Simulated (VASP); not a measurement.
Here is a VASP 6.6.1 calculation.

INCAR

```
SYSTEM = Sb
ALGO = Normal ; EDIFF = 1E-7
EDIFFG = -0.005 ; ENCUT = 500
GGA = CA ; GGA_COMPAT = .FALSE.
IBRION = 2 ; ISIF = 3
ISMEAR = -1 ; LASPH = .TRUE.
LCHARG = .FALSE. ; LREAL = .FALSE.
LWAVE = .FALSE. ; NELM = 120
NELMIN = 4 ; NSW = 60
PREC = Accurate ; SIGMA = 0.05
```

KPOINTS

```
k-points
0
G
  16 16 16
  0 0 0
```

POSCAR

```
Sb
1.0
    0.0000000000      2.4101422642      2.4101422642
    2.4101422642      0.0000000000      2.4101422642
    2.4101422642      2.4101422642      0.0000000000
Sb
1
Direct
    0.0000000000      0.0000000000      0.0000000000
```

Potentials or basis: VASP PAW LDA potentials, release 64 (Sb).

Run with:

```console
$ cat potpaw_LDA.64/Sb/POTCAR > POTCAR
$ mpirun -np 1 vasp_std > vasp.out
```

Question: Estimate the band gap on the k mesh.

Answer: Zero (an odd number of electrons rules out a gap without spin polarisation).

Question: Predict the space group after relaxing (to 0.1 Å).

Answer: Fm-3m (No. 225).

Final structure:
```
CELL_PARAMETERS angstrom
0.00000 2.34428 2.34428
2.34428 0.00000 2.34428
2.34428 2.34428 0.00000
ATOMIC_POSITIONS crystal
Sb 0.00000 0.00000 0.00000
```

Caveat: spin-orbit coupling is left out, which moves the levels of the heavy elements; an odd number of electrons without spin polarisation forces a metal; a magnetic or distorted state may lie lower.

Cost: the LDA cell relaxation behind this took 51 s on one MPI rank of Intel Xeon 8481C. The host was shared, so the time is rough.
